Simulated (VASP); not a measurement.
Input of a VASP 6.6.1 run:

File INCAR:

```
SYSTEM = Si4O7
PREC     = Accurate       ! precision mode
ENCUT    = 520            ! plane-wave cutoff, eV
EDIFF    = 1E-6           ! SCF threshold, eV
ISMEAR   = 0              ! smearing method
SIGMA    = 0.05           ! smearing width, eV
LREAL    = .FALSE.        ! projectors in reciprocal space
LASPH    = .TRUE.         ! aspherical terms in the spheres
NELM     = 100            ! most SCF steps
ALGO     = Normal         ! electronic algorithm
ISIF     = 2              ! what is computed and relaxed
LWAVE    = .FALSE.        ! write WAVECAR
LCHARG   = .FALSE.        ! write CHGCAR
GGA      = PE             ! functional
NBANDS   = 40             ! bands
```

KPOINTS

```
regular mesh
0
G
  4 4 4
  0 0 0
```

POSCAR

```
Si4O7
1.0
    5.0799801732      0.0000000000      0.0000000000
    0.0000000000      5.0799801732      0.0000000000
    0.0000000000      0.0000000000      7.0914769300
Si O
4 7
Direct
    0.2944292339      0.2944292339      0.0000000000
    0.2055707661      0.7944292339      0.2500000000
    0.7055707661      0.7055707661      0.5000000000
    0.7944292339      0.2055707661      0.7500000000
    0.4053663613      0.7409644515      0.4248320116
    0.7590355485      0.9053663613      0.6748320116
    0.5946336387      0.2590355485      0.9248320116
    0.7409644515      0.4053663613      0.5751679884
    0.9892658838      0.8429350711      0.2875839942
    0.2590355485      0.5946336387      0.0751679884
    0.0946336387      0.2409644515      0.8251679884
```

Potentials or basis: VASP PAW PBE potentials, release 64 (Si, O).

The run is started by

```bash
$ cat potpaw_PBE.64/Si/POTCAR potpaw_PBE.64/O/POTCAR > POTCAR
$ mpirun -np 1 vasp_std > vasp.out
```

Q: Predict the band gap on the k mesh.

A: 1.05 eV.

Q: Estimate the pressure.

A: 17.8 GPa.

Q: Estimate the largest force.

A: 59.014 eV/Å.

Stress tensor (GPa, compression positive):
```
 51.89 -13.62  -9.81
-13.62   0.16   6.77
 -9.81   6.77   1.42
```

Caveat: the cell differs from its parent crystal (atoms taken out, atom 9 moved 0.250 of the way to it and +0.000 Å across, host rigid); atoms lie so close that the PAW spheres overlap strongly, which falsifies energies and pressures.

The PBE single point behind this (11 atoms in its input) took 4.4 min on one MPI rank of Intel Xeon 8481C. The machine was shared with other jobs.
